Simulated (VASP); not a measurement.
# Au (Pm-3m) in VASP: a series of runs

Au is run at these levels: PBE; tasks: single point.

All numbers are computed with VASP 6.6.1; they aren't measurements. Logs are shortened: lines on timing, memory, paths and dates and some standing lists are left out, and cuts for length are marked.

**1. The cell of the first run**

The structure is cubic, space group Pm-3m (No. 221). Conventional cell: a = 2.775 Å, b = 2.775 Å, c = 2.775 Å, α = 90.00°, β = 90.00°, γ = 90.00°. Within 3.7 Å of Au (site symmetry m-3m) lie 6 Au at 2.78 Å.

**2. Single point, PBE (volume scaled by 1.03)**

Contents of INCAR:

```
PREC     = Accurate       # precision mode
ENCUT    = 520            # plane-wave cutoff, eV
EDIFF    = 1E-6           # SCF threshold, eV
ISMEAR   = -1             # smearing method
SIGMA    = 0.08           # smearing width, eV
LREAL    = F              # projectors in reciprocal space
LASPH    = T              # aspherical terms in the spheres
NELM     = 80             # most SCF steps
ALGO     = Normal         # electronic algorithm
ISIF     = 2              # what is computed and relaxed
LWAVE    = F              # write WAVECAR
LCHARG   = T              # write CHGCAR
GGA      = PE             # functional
LELF     = T              # ELF
LVHAR    = T            
NBANDS   = 12             # bands
```

Contents of KPOINTS:

```
regular mesh
0
Gamma
  12 12 12
```

Contents of POSCAR:

```
Au
1.0
    2.7750897184      0.0000000000      0.0000000000
    0.0000000000      2.7750897184      0.0000000000
    0.0000000000      0.0000000000      2.7750897184
Au
1
Direct
    0.0000000000      0.0000000000      0.0000000000
```

Potentials or basis: VASP PAW PBE potentials, release 64 (Au).

The run is started by

```console
cat potpaw_PBE.64/Au/POTCAR > POTCAR
mpirun -np 1 vasp_std > vasp.out
```

OUTCAR:

```text
PREC = Accurate
   ENCUT = 520
   EDIFF = 1E-6
   ISMEAR = -1
   LREAL = F
   LASPH = T
   NELM = 80
   ISIF = 2
   GGA = PE

 ion  position               nearest neighbor table
   1  0.000  0.000  0.000-

  LATTYP: Found a simple cubic cell.
 ALAT       =     2.7750897184

  Lattice vectors:

 A1 = (   2.7750897184,   0.0000000000,   0.0000000000)
 A2 = (   0.0000000000,   2.7750897184,   0.0000000000)
 A3 = (   0.0000000000,   0.0000000000,   2.7750897184)

Analysis of symmetry for initial positions (statically):
=====================================================================
 Subroutine PRICEL returns:
 Original cell was already a primitive cell.

 Routine SETGRP: Setting up the symmetry group for a
 simple cubic supercell.

 Subroutine GETGRP returns: Found 48 space group operations
 (whereof 48 operations were pure point group operations)
 out of a pool of 48 trial point group operations.

The static configuration has the point symmetry O_h .

Analysis of symmetry for dynamics (positions and initial velocities):
=====================================================================
 Subroutine PRICEL returns:
 Original cell was already a primitive cell.

 Routine SETGRP: Setting up the symmetry group for a
 simple cubic supercell.

 Subroutine GETGRP returns: Found 48 space group operations
 (whereof 48 operations were pure point group operations)
 out of a pool of 48 trial point group operations.

The dynamic configuration has the point symmetry O_h .

 Subroutine INISYM returns: Found 48 space group operations
 (whereof 48 operations are pure point group operations),
 and found     1 'primitive' translations

----------------------------------------------------------------------------------------

                                     Primitive cell

  volume of cell :      21.3713

  direct lattice vectors                    reciprocal lattice vectors
     2.775089718  0.000000000  0.000000000     0.360348710  0.000000000  0.000000000
     0.000000000  2.775089718  0.000000000     0.000000000  0.360348710  0.000000000
     0.000000000  0.000000000  2.775089718     0.000000000  0.000000000  0.360348710

  length of vectors
     2.775089718  2.775089718  2.775089718     0.360348710  0.360348710  0.360348710

  position of ions in fractional coordinates (direct lattice)
     0.000000000  0.000000000  0.000000000

  ion indices of the primitive-cell ions
   primitive index   ion index
                 1           1

----------------------------------------------------------------------------------------

 KPOINTS: regular mesh

Automatic generation of k-mesh.
 Grid dimensions read from file:
 generate k-points for:   12   12   12

 Generating k-lattice:

  Cartesian coordinates                     Fractional coordinates (reciprocal lattice)
     0.030029059  0.000000000  0.000000000     0.083333333  0.000000000  0.000000000
     0.000000000  0.030029059  0.000000000     0.000000000  0.083333333  0.000000000
     0.000000000  0.000000000  0.030029059     0.000000000  0.000000000  0.083333333

  Length of vectors
     0.030029059  0.030029059  0.030029059

  Shift w.r.t. Gamma in fractional coordinates (k-lattice)
     0.000000000  0.000000000  0.000000000

 Subroutine IBZKPT returns following result:
 ===========================================

 Found     84 irreducible k-points:

 Following reciprocal coordinates:
            Coordinates               Weight
  0.000000  0.000000  0.000000      1.000000
  0.083333  0.000000  0.000000      6.000000
  0.166667  0.000000  0.000000      6.000000
  0.250000  0.000000  0.000000      6.000000
  0.333333  0.000000  0.000000      6.000000
  0.416667  0.000000  0.000000      6.000000
[... 16 lines left out ...]
  0.333333  0.333333  0.000000     12.000000
  0.416667  0.333333  0.000000     24.000000
 [... further k-points ...]
   k-points           NKPTS =     84   k-points in BZ     NKDIM =     84   number of bands    NBANDS=     12
   number of dos      NEDOS =    301   number of ions     NIONS =      1
   total plane-waves  NPLWV =  13824
   dimension x,y,z NGX =    24 NGY =   24 NGZ =   24
   dimension x,y,z NGXF=    48 NGYF=   48 NGZF=   48
   ions per type =               1
   NGX,Y,Z   is equivalent  to a cutoff of  14.38, 14.38, 14.38 a.u.
   NGXF,Y,Z  is equivalent  to a cutoff of  28.76, 28.76, 28.76 a.u.
 SYSTEM =  unknown system
   PREC   = accura    normal or accurate (medium, high low for compatibility)
   ISTART =      0    job   : 0-new  1-cont  2-samecut
   ICHARG =      2    charge: 1-file 2-atom 10-const
   ISPIN  =      1    spin polarized calculation?
   LNONCOLLINEAR =      F non collinear calculations
   LSORBIT =      F    spin-orbit coupling
   LASPH  =      T    aspherical Exc in radial PAW
   ENCUT  =  520.0 eV  38.22 Ry    6.18 a.u.   5.16  5.16  5.16*2*pi/ulx,y,z
   NELM   =     80;   NELMIN=  2; NELMDL= -5     # of ELM steps
   EDIFF  = 0.1E-05   stopping-criterion for ELM
   LREAL  =      F    real-space projection
   EDIFFG = 0.1E-04   stopping-criterion for IOM
   NSW    =      0    number of steps for IOM
   IBRION =     -1    ionic relax: 0-MD 1-quasi-New 2-CG
   NFREE  =      0    steps in history (QN), initial steepest desc. (CG)
   ISIF   =      2    stress and relaxation
   ISYM   =      2    0-nonsym 1-usesym 2-fastsym
   POTIM  = 0.5000    time-step for ionic-motion
   TEBEG  =    0.0;   TEEND  =   0.0 temperature during run
   PSTRESS=    0.0 pullay stress
   NELECT =      11.0000    total number of electrons
   NUPDOWN=      -1.0000    fix difference up-down
   EMIN   =  10.00;   EMAX   =-10.00  energy-range for DOS
   EFERMI =   0.00;   METHOD = LEGACY
   ISMEAR =    -1;   SIGMA  =   0.08  broadening in eV -4-tet -1-fermi 0-gaus
   EFERMI_NEDOS =   21; number of points for ismear=-14 and -15
   IALGO  =     38    algorithm
   IMIX   =      4    mixing-type and parameters
     AMIX     =   0.40;   BMIX     =  1.00
     AMIX_MAG =   1.60;   BMIX_MAG =  1.00
  volume/ion in A,a.u.               =      21.37       144.22
  Fermi-wavevector in a.u.,A,eV,Ry     =   1.311984  2.479291 23.419753  1.721303
  Thomas-Fermi vector in A             =   2.442408
   LORBIT       =      0    0 simple, 1 ext, 2 COOP (PROOUT), +10 PAW based schemes
   GGA     = PE    functional components
   LHFCALC =     F    Hartree Fock is set to
   AEXX    =    0.0000 exact exchange contribution
   IVDW    =     0    specifies the selected vdW correction
   LEPSILON=     F    determine dielectric tensor
   LRPA    =     F    only Hartree local field effects (RPA)
 non-spin polarized calculation
  energy-cutoff  :      520.00
  volume of cell :       21.37
 maximum number of plane-waves:       592
 NGX is ok and might be reduce to    24
   NGX = 11   NGY = 11   NGZ = 11

 number of electron      10.9999999 magnetization

 Free energy of the ion-electron system (eV)
  ---------------------------------------------------
  ext. energy  EPLUGINS =         0.00000000
  ---------------------------------------------------
  free energy    TOTEN  =        -3.01818506 eV

  energy without entropy =       -3.01135526  energy(sigma->0) =       -3.01477016

 E-fermi :   5.9212     XC(G=0): -11.2608

 val. band max:        5.8597318959   @ k =   0.4167   0.2500   0.0000
 cond. band min:       5.9583048164   @ k =   0.4167   0.1667   0.1667
 fundamental gap:      0.0985729205
 Fermi energy:         5.9211993353

 k-point     1 :       0.0000    0.0000    0.0000
  band No.  band energies     occupation
      1      -1.6133      2.00000
      2       0.4877      2.00000
      3       0.4877      2.00000
      4       4.4506      2.00000
      5       4.4506      2.00000
      6       4.4506      2.00000
      7      19.5732      0.00000
      8      19.5732      0.00000
      9      19.5732      0.00000
     10      24.2388      0.00000
     11      26.6405      0.00000
     12      26.6405      0.00000

 k-point     2 :       0.0833    0.0000    0.0000
  band No.  band energies     occupation
      1      -1.4506      2.00000
      2       0.5117      2.00000
      3       0.6138      2.00000
      4       4.3472      2.00000
      5       4.3472      2.00000
      6       4.4589      2.00000
      7      18.2662      0.00000
      8      19.8380      0.00000
      9      19.8380      0.00000
     10      24.8899      0.00000
     11      26.1527      0.00000
     12      27.5071      0.00000

 k-point     3 :       0.1667    0.0000    0.0000
  band No.  band energies     occupation
      1      -1.0188      2.00000
      2       0.5780      2.00000
      3       1.0239      2.00000
      4       4.0763      2.00000
      5       4.0763      2.00000
      6       4.4819      2.00000
      7      15.9194      0.00000
      8      20.5796      0.00000
      9      20.5796      0.00000
     10      25.0816      0.00000
     11      25.2474      0.00000
     12      30.0671      0.00000
[... 286 lines left out ...]
 k-point    23 :       0.3333    0.3333    0.0000
  band No.  band energies     occupation
      1       0.8537      2.00000
      2       1.3550      2.00000
      3       3.4435      2.00000
      4       3.5354      2.00000
      5       3.6044      2.00000
      6       4.8767      2.00000
      7      12.5962      0.00000
      8      14.7667      0.00000
      9      20.9964      0.00000
     10      25.5268      0.00000
     11      26.5834      0.00000
     12      27.9516      0.00000

 k-point    24 :       0.4167    0.3333    0.0000
  band No.  band energies     occupation
      1       0.9685      2.00000
      2       1.1178      2.00000
      3       3.3564      2.00000
      4       3.6115      2.00000
      5       3.8346      2.00000
      6       6.4744      0.00198
      7      10.7683      0.00000
      8      15.2271      0.00000
      9      19.4307      0.00000
     10      25.3076      0.00000
     11      27.6462      0.00000
     12      27.8114      0.00000

 [... further k-points ...]

------------------------ aborting loop because EDIFF is reached ----------------------------------------

  FORCE on cell =-STRESS in cart. coord.  units (eV):
  Direction    XX          YY          ZZ          XY          YZ          ZX
  --------------------------------------------------------------------------------------
  -------------------------------------------------------------------------------------
  Total       -0.3991811     -0.3991811     -0.3991811      0.0000000      0.0000000     -0.0000000
  in kB      -29.9260532    -29.9260532    -29.9260532      0.0000000      0.0000000     -0.0000000
  external PRESSURE =     -29.9260532 kB  Pullay stress =       0.0000000 kB

 VOLUME and BASIS-vectors are now :
 -----------------------------------------------------------------------------
  energy-cutoff  :      520.00
  volume of cell :       21.37
      direct lattice vectors                 reciprocal lattice vectors
     2.775089718  0.000000000  0.000000000     0.360348710  0.000000000  0.000000000
     0.000000000  2.775089718  0.000000000     0.000000000  0.360348710  0.000000000
     0.000000000  0.000000000  2.775089718     0.000000000  0.000000000  0.360348710

 POSITION                                       TOTAL-FORCE (eV/Angst)
 -----------------------------------------------------------------------------------
      0.00000      0.00000      0.00000         0.000000      0.000000      0.000000
 -----------------------------------------------------------------------------------
    total drift:                                0.000000     -0.000000      0.000000

  FREE ENERGIE OF THE ION-ELECTRON SYSTEM (eV)
  ---------------------------------------------------
  free  energy   TOTEN  =        -3.0181850573 eV

  energy  without entropy=       -3.0113552611  energy(sigma->0) =       -3.01477016
```

It took 12 s on 1 thread of Intel Xeon 8259CL, shared host; peak memory 0.15 GiB.

Results:

```yaml
Free_energy: -3.0182 eV
Pressure: -3.0 GPa
```

Levels at points of the mesh, in eV from the Fermi level:
| k point | band 3 | band 4 | band 5 | band 6 | band 7 | band 8 |
| --- | --- | --- | --- | --- | --- | --- |
| (0.00, 0.00, 0.00) | -5.43 | -1.47 | -1.47 | -1.47 | 13.65 | 13.65 |
| (0.50, 0.00, 0.00) | -2.81 | -2.81 | -1.34 | -0.32 | 1.89 | 16.26 |
| (0.50, 0.50, 0.00) | -2.58 | -2.58 | -0.39 | 3.83 | 3.83 | 6.08 |
| (0.50, 0.50, 0.50) | -4.73 | -0.30 | -0.30 | 8.25 | 8.25 | 8.25 |

Caveat: spin-orbit coupling is left out, which moves the levels of the heavy elements.

**3. Single point, PBE (volume scaled by 1.06)**

Contents of INCAR:

```
  PREC = Accurate
  ENCUT = 520
  EDIFF = 1E-6
  ISMEAR = -1
  SIGMA = 0.08
  LREAL = False
  LASPH = True
  NELM = 80
  ALGO = Normal
  ISIF = 2
  LWAVE = False
  LCHARG = True
  GGA = PE
  LELF = True
  LVHAR = True
  NBANDS = 12
```

KPOINTS is that of step 2.

Contents of POSCAR:

```
Au
1.0
    2.8017749104      0.0000000000      0.0000000000
    0.0000000000      2.8017749104      0.0000000000
    0.0000000000      0.0000000000      2.8017749104
Au
1
Direct
    0.0000000000      0.0000000000      0.0000000000
```

Potentials or basis: VASP PAW PBE potentials, release 64 (Au).

The run is started by

```console
cat potpaw_PBE.64/Au/POTCAR > POTCAR
mpirun -np 1 vasp_std > vasp.out
```

Run time: 17 s. Hardware: 1 thread of Intel Xeon 8259CL, shared host; peak memory 0.15 GiB.

Results (log left out):

* Free energy: -3.0023 eV
* Pressure: -5.3 GPa

Levels at points of the mesh, in eV from the Fermi level:
| k point | band 3 | band 4 | band 5 | band 6 | band 7 | band 8 |
| --- | --- | --- | --- | --- | --- | --- |
| (0.00, 0.00, 0.00) | -5.26 | -1.48 | -1.48 | -1.48 | 13.48 | 13.48 |
| (0.50, 0.00, 0.00) | -2.76 | -2.76 | -1.36 | -0.21 | 1.76 | 16.20 |
| (0.50, 0.50, 0.00) | -2.53 | -2.53 | -0.45 | 3.83 | 3.83 | 5.81 |
| (0.50, 0.50, 0.50) | -4.57 | -0.37 | -0.37 | 8.11 | 8.11 | 8.11 |

Caveat: spin-orbit coupling is left out, which moves the levels of the heavy elements.

(Continued in part 2 of 2.)
